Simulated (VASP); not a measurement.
Write the native input for VASP 6.6.1 that does the following.

```yaml
Task: single point
Functional: PBE
Potentials_or_basis: VASP PAW PBE potentials, release 64 (Ir)
Cutoff: 500 eV
k_mesh: 18 × 18 × 18
Occupations: fermi-dirac, width 0.1 eV
Spin: no spin polarisation
Dipole_correction: no
Further_INCAR_settings: ALGO = Normal; EDIFF = 1e-06; NBANDS = 10
```

The structure of Ir lies in POSCAR:

```
Ir
1.0
   -1.5466382451      1.5466382451      1.5466382451
    1.5466382451     -1.5466382451      1.5466382451
    1.5466382451      1.5466382451     -1.5466382451
Ir
1
Direct
    0.0000000000      0.0000000000      0.0000000000
```

This isn't the form of Ir at room conditions, which is fcc.

The input as run:

INCAR

```
ALGO = Normal
EDIFF = 1E-6
ENCUT = 500
GGA = PE
GGA_COMPAT = False
ISIF = 2
ISMEAR = -1
LASPH = True
LCHARG = False
LREAL = False
LWAVE = False
NBANDS = 10
NELM = 120
PREC = Accurate
SIGMA = 0.1
```

KPOINTS

```
k-points
0
Gamma
  18 18 18
```

Potentials or basis: VASP PAW PBE potentials, release 64 (Ir).

Launch:

```console
$ cat potpaw_PBE.64/Ir/POTCAR > POTCAR
$ mpirun -np 1 vasp_std > vasp.out
```

Results of the run:

```json
{"Pressure": "6.4 GPa", "Band gap on the k mesh": "zero (an odd number of electrons rules out a gap without spin polarisation)"}
```

Caveat: the cell stands under pressure; spin-orbit coupling is left out, which moves the levels of the heavy elements.

Wall time 26 s on 1 thread of Intel(R) Xeon(R) Processor (Emerald Rapids) (shared host), peak memory 0.15 GiB.
